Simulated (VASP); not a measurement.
Wanted: the native input for a VASP 6.6.1 run.

| Item | Value |
| --- | --- |
| Task | single point |
| Functional | PBE |
| Dispersion | D3(BJ) |
| Potentials or basis | VASP PAW PBE potentials, release 64 (K_sv) |
| Cutoff | 520 eV |
| k mesh | 12 × 12 × 4 |
| Occupations | gaussian, width 0.1 eV |
| Spin | no spin polarisation |
| Dipole correction | no |
| Further INCAR settings | ALGO = Fast; EDIFF = 1e-06; NBANDS = 26 |

The structure of K lies in POSCAR:

```
K
1.0
    4.6146036413      0.0000000000      0.0000000000
   -2.3073018206      3.9963639817      0.0000000000
    0.0000000000      0.0000000000     14.5618110385
K
4
Direct
    0.0000000000      0.0000000000      0.0000000000
    0.3333333333      0.6666666667      0.7500000000
    0.0000000000      0.0000000000      0.5000000000
    0.6666666667      0.3333333333      0.2500000000
```

This isn't the form of K at room conditions, which is bcc.

This cell differs from its parent crystal: strain along c alone, the other axes held: -3.0 %.

These files were run (other wordings do the same):

INCAR

```
  PREC = Accurate
  ENCUT = 520
  EDIFF = 1E-6
  ISMEAR = 0
  SIGMA = 0.1
  LREAL = F
  LASPH = T
  NELM = 100
  ALGO = Fast
  ISIF = 2
  LWAVE = F
  LCHARG = F
  GGA = PE
  IVDW = 12
  NBANDS = 26
```

KPOINTS

```
regular mesh
0
Gamma
  12 12 4
```

Potentials or basis: VASP PAW PBE potentials, release 64 (K_sv).

The run is started by

```sh
$ cat potpaw_PBE.64/K_sv/POTCAR > POTCAR
$ mpirun -np 1 vasp_std > vasp.out
```

It gave:

```
Pressure                   : 0.1 GPa
Band gap on the k mesh     : zero (bands 18 and 19 overlap by 2.35 eV)
Dispersion energy per atom : -0.124 eV
```

Caveat: the cell differs from its parent crystal (strain along c alone, the other axes held: -3.0 %).

Wall time 4.6 min on 1 thread of AMD EPYC 9R45 96-Core Processor (Zen 5) (shared host), peak memory 0.51 GiB.
